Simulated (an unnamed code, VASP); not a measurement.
Two plane-wave programs on BN

File INCAR:

```
  ALGO = Normal
  DIPOL = 0.5 0.5 0.500
  EDIFF = 1E-6
  ENCUT = 520
  GGA = PE
  GGA_COMPAT = F
  IDIPOL = 3
  ISIF = 2
  ISMEAR = 0
  IVDW = 12
  LASPH = T
  LCHARG = F
  LDIPOL = T
  LREAL = F
  LWAVE = F
  NBANDS = 11
  NELM = 120
  NELMDL = -8
  PREC = Accurate
  SIGMA = 0.02
```

Contents of KPOINTS:

```
k-points
0
Gamma
  12 12 1
```

Contents of POSCAR:

```
BN
1.0
    2.5620000000      0.0000000000      0.0000000000
   -1.2810000000      2.2187570845      0.0000000000
    0.0000000000      0.0000000000     28.0000000000
B N
1 1
Direct
    0.3333333333      0.6666666667      0.5025535714
    0.6666666667      0.3333333333      0.4974464286
```

Input for the unnamed code:

```yaml
crystal:
  lattice:
    - [2.562, 0.0, 0.0]
    - [-1.281, 2.2187570845, 0.0]
    - [0.0, 0.0, 28.0]
  atoms:
    - { symbol: B, position: [0.3333333333, 0.6666666667, 0.5025535714] }
    - { symbol: "N", position: [0.6666666667, 0.3333333333, 0.4974464286] }
  periodic: [true, true, false]
basis:
  ecutwfc: 420
kpoints:
  mp_grid: { grid: [12, 12, 1] }
hamiltonian:
  xc: pbe
  pseudopotentials: { kind: paw, paw: { folder: soft_1 } }
  dispersion: d3bj
scf:
  occupations: { method: gaussian, width: 0.02 }
output:
  forces: true
  stress: true
  eigenvalues: true
```

Alike in both runs: task single point; functional PBE; dispersion D3(BJ); k mesh 12 × 12 × 1; occupations gaussian, width 0.02 eV; no spin polarisation.

```csv
,VASP,unnamed code
version,VASP 6.6.1,unnamed code
potentials or method,"VASP PAW PBE potentials, release 64 (B, N), cutoff 520 eV","scalar-relativistic, plane waves, PAW"
valence electrons in the cell,8,8
```

```csv
,VASP,unnamed code,unnamed code less VASP
gap on the k mesh at the Fermi level (eV),4.38,4.38,+0.004
least direct gap on the mesh (eV),4.38,4.38,0.000
rms of the force components (eV/Å),1.205,1.204,-0.0010
```

Atom by atom the forces differ by 0.001 eV/Å (rms over components).

Cost of the runs:

- unnamed code: 3.3 s of wall time on 1 thread of an Arm Neoverse V2, started by `dft run input.yaml --threads 1 --pin off --max-ram 3072MiB --backend cpu --events-out ev --progress --plain --runs-dir out`.

Each time is that of a single run on a host shared with other jobs, which can slow it. A run may also have computed things that aren't shown. The unnamed code was a development build.
